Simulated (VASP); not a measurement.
Input of a VASP 6.6.1 run:

The input INCAR:

```
SYSTEM = HfSeS
PREC     = Accurate       ! precision mode
ENCUT    = 400            ! plane-wave cutoff, eV
EDIFF    = 1E-6           ! SCF threshold, eV
ISMEAR   = 0              ! smearing method
SIGMA    = 0.02           ! smearing width, eV
LREAL    = .False.        ! projectors in reciprocal space
LASPH    = .True.         ! aspherical terms in the spheres
NELM     = 120            ! most SCF steps
ALGO     = Normal         ! electronic algorithm
ISIF     = 2              ! what is computed and relaxed
LWAVE    = .False.        ! write WAVECAR
LCHARG   = .True.         ! write CHGCAR
LDIPOL   = .True.       
IDIPOL   = 3            
DIPOL    = 0.5 0.5 0.500
GGA      = PE             ! functional
IVDW     = 12             ! dispersion correction
LELF     = .True.         ! ELF
LVHAR    = .True.       
LVACPOTAV= .True.       
NBANDS   = 18             ! bands
GGA_COMPAT= .False.      
NELMDL   = -8
```

File KPOINTS:

```
Automatic mesh
0
Gamma
  9 9 1
  0 0 0
```

Contents of POSCAR:

```
HfSeS
1.0
    3.8590000000      0.0000000000      0.0000000000
   -1.9295000000      3.3419920332      0.0000000000
    0.0000000000      0.0000000000     32.0000000000
Hf S Se
1 1 1
Direct
    0.0000000000      0.0000000000      0.5023532177
    0.3333333333      0.6666666667      0.5451900676
    0.6666666667      0.3333333333      0.4523775676
```

Potentials or basis: VASP PAW PBE potentials, release 64 (Hf_pv, S, Se).

Run with:

```sh
$ cat potpaw_PBE.64/Hf_pv/POTCAR potpaw_PBE.64/S/POTCAR potpaw_PBE.64/Se/POTCAR > POTCAR
$ mpirun -np 1 vasp_std > vasp.out
```

**Question.** Estimate the ionisation potential of the upper face.

**Answer.** 6.11 eV.

**Question.** What does it give for the band gap on the k mesh?

**Answer.** 1.20 eV (least direct gap 1.72 eV).

**Question.** What does it give for the dispersion energy per atom?

**Answer.** -0.218 eV.

Forces on the atoms (eV/Å):
```
Hf   0.000  0.000  0.111
S    0.000  0.000 -0.583
Se   0.000  0.000  0.472
```

Caveat: spin-orbit coupling is left out, which moves the levels of the heavy elements.

Timing: the PBE+D3(BJ) single point behind this (3 atoms in its input) took 2 min of wall time on one MPI rank of Intel Xeon 8481C. The host was shared with other jobs, which can slow a run.
